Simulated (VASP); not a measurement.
Set up this calculation in VASP 6.6.1, as the native input.

```yaml
Task: single point
Functional: HSE06
Potentials_or_basis: VASP PAW PBE potentials, release 64 (K_sv, Zn, Mg, F)
Cutoff: 520 eV
k_mesh: 1 × 1 × 1
Occupations: fermi-dirac, width 0.05 eV
Spin: no spin polarisation
Dipole_correction: no
Grid_for_exact_exchange_PRECFOCK: Fast
Further_INCAR_settings: LREAL = Auto; ALGO = Normal; EDIFF = 1e-07; NBANDS = 179
Share_of_exact_exchange: 0.25
Screening_parameter: 0.2079 1/Å
```

Crystal: K8Mg3Zn5F24.

```xyz
40
Lattice="8.0615 0.0000 0.0000 0.0000 8.0615 0.0000 0.0000 0.0000 8.0615" Properties=species:S:1:pos:R:3 pbc="T T T"
K     0.0020    0.0043    8.0533
K     0.0001    0.0040    4.0209
K     0.0029    4.0278    8.0523
K     0.0009    4.0279    4.0212
K     4.0315    0.0014    8.0535
K     4.0324    0.0020    4.0205
K     4.0312    4.0297    8.0540
K     4.0322    4.0297    4.0216
Zn    2.0167    2.0162    2.0072
Zn    2.0183    2.0162    6.0377
Zn    2.0148    6.0473    2.0070
Zn    6.0472    2.0164    2.0062
Zn    6.0481    2.0161    6.0368
Mg    2.0165    6.0474    6.0374
Mg    6.0463    6.0459    2.0055
Mg    6.0476    6.0464    6.0366
F     2.0238    2.0192    8.0519
F     2.0151    2.0110    4.0235
F     2.0148    6.0433    8.0301
F     2.0169    6.0536    4.0444
F     6.0452    2.0174    8.0518
F     6.0519    2.0156    4.0218
F     6.0464    6.0440    8.0507
F     6.0468    6.0467    4.0222
F     8.0615    2.0090    2.0011
F     0.0031    2.0151    6.0416
F     8.0395    6.0509    2.0058
F     0.0007    6.0483    6.0364
F     4.0342    2.0211    2.0120
F     4.0335    2.0179    6.0334
F     4.0532    6.0406    2.0053
F     4.0327    6.0450    6.0377
F     2.0212    8.0587    2.0019
F     2.0188    8.0386    6.0413
F     2.0099    4.0354    2.0121
F     2.0177    4.0555    6.0348
F     6.0410    8.0376    2.0042
F     6.0458    8.0373    6.0360
F     6.0538    4.0547    2.0085
F     6.0507    4.0563    6.0364
```

The input as run:

POSCAR

```
K8Mg3Zn5F24
1.0
    8.0615210000      0.0000000000      0.0000000000
    0.0000000000      8.0615210000      0.0000000000
    0.0000000000      0.0000000000      8.0615210000
K Zn Mg F
8 5 3 24
Direct
    0.0002430000      0.0005300000      0.9989820000
    0.0000090000      0.0005000000      0.4987740000
    0.0003550000      0.4996280000      0.9988580000
    0.0001070000      0.4996510000      0.4988160000
    0.5000970000      0.0001790000      0.9990040000
    0.5002000000      0.0002420000      0.4987230000
    0.5000580000      0.4998700000      0.9990680000
    0.5001790000      0.4998660000      0.4988660000
    0.2501620000      0.2501010000      0.2489890000
    0.2503620000      0.2501000000      0.7489520000
    0.2499300000      0.7501430000      0.2489580000
    0.7501330000      0.2501270000      0.2488670000
    0.7502490000      0.2500860000      0.7488460000
    0.2501430000      0.7501620000      0.7489200000
    0.7500230000      0.7499680000      0.2487790000
    0.7501790000      0.7500340000      0.7488210000
    0.2510420000      0.2504800000      0.9988070000
    0.2499650000      0.2494610000      0.4991040000
    0.2499340000      0.7496460000      0.9961050000
    0.2501830000      0.7509310000      0.5016910000
    0.7498850000      0.2502520000      0.9987960000
    0.7507160000      0.2500260000      0.4988880000
    0.7500320000      0.7497300000      0.9986620000
    0.7500840000      0.7500670000      0.4989340000
    0.9999990000      0.2492110000      0.2482310000
    0.0003830000      0.2499630000      0.7494320000
    0.9972740000      0.7505880000      0.2488060000
    0.0000900000      0.7502630000      0.7487960000
    0.5004270000      0.2507130000      0.2495790000
    0.5003370000      0.2503070000      0.7484180000
    0.5027850000      0.7493160000      0.2487510000
    0.5002450000      0.7498560000      0.7489510000
    0.2507240000      0.9996460000      0.2483310000
    0.2504230000      0.9971540000      0.7493980000
    0.2493220000      0.5005810000      0.2495880000
    0.2502860000      0.5030650000      0.7485950000
    0.7493590000      0.9970360000      0.2486090000
    0.7499620000      0.9969920000      0.7487470000
    0.7509520000      0.5029680000      0.2491520000
    0.7505620000      0.5031650000      0.7487860000
```

INCAR.step1

```
SYSTEM = K8Mg3Zn5F24
ALGO = Normal
EDIFF = 1E-5
ENCUT = 520
GGA = PE
ISIF = 2
ISMEAR = -1
LASPH = .TRUE.
LCHARG = .FALSE.
LREAL = Auto
LWAVE = .TRUE.
NBANDS = 179
NELM = 60
PREC = Accurate
SIGMA = 0.05
```

INCAR.step2

```
SYSTEM = K8Mg3Zn5F24
ALGO = Normal
EDIFF = 1E-7
ENCUT = 520
GGA = PE
HFSCREEN = 0.2079
ISIF = 2
ISMEAR = -1
ISTART = 1
LASPH = .TRUE.
LCHARG = .FALSE.
LHFCALC = .TRUE.
LREAL = Auto
LWAVE = .FALSE.
NBANDS = 179
NELM = 60
PREC = Accurate
PRECFOCK = Fast
SIGMA = 0.05
```

KPOINTS

```
k-points
0
G
  1 1 1
  0 0 0
```

Potentials or basis: VASP PAW PBE potentials, release 64 (K_sv, Zn, Mg, F).

Run with:

```sh
$ cat potpaw_PBE.64/K_sv/POTCAR potpaw_PBE.64/Zn/POTCAR potpaw_PBE.64/Mg/POTCAR potpaw_PBE.64/F/POTCAR > POTCAR
$ cp INCAR.step1 INCAR
$ mpirun -np 1 vasp_gam > vasp.out
$ cp INCAR.step2 INCAR
$ mpirun -np 1 vasp_gam > vasp.out
```

Results of the run:

* Pressure: 1.4 GPa
* Largest force: 0.165 eV/Å
* Band gap on the k mesh: 6.81 eV

Caveat: the k points lie up to 0.78 Å⁻¹ apart; the PAW data sets were made with another functional, which shifts forces and pressure a little.

It took 19 min on 1 thread of Intel Xeon 8481C (shared host), peak memory 0.67 GiB.
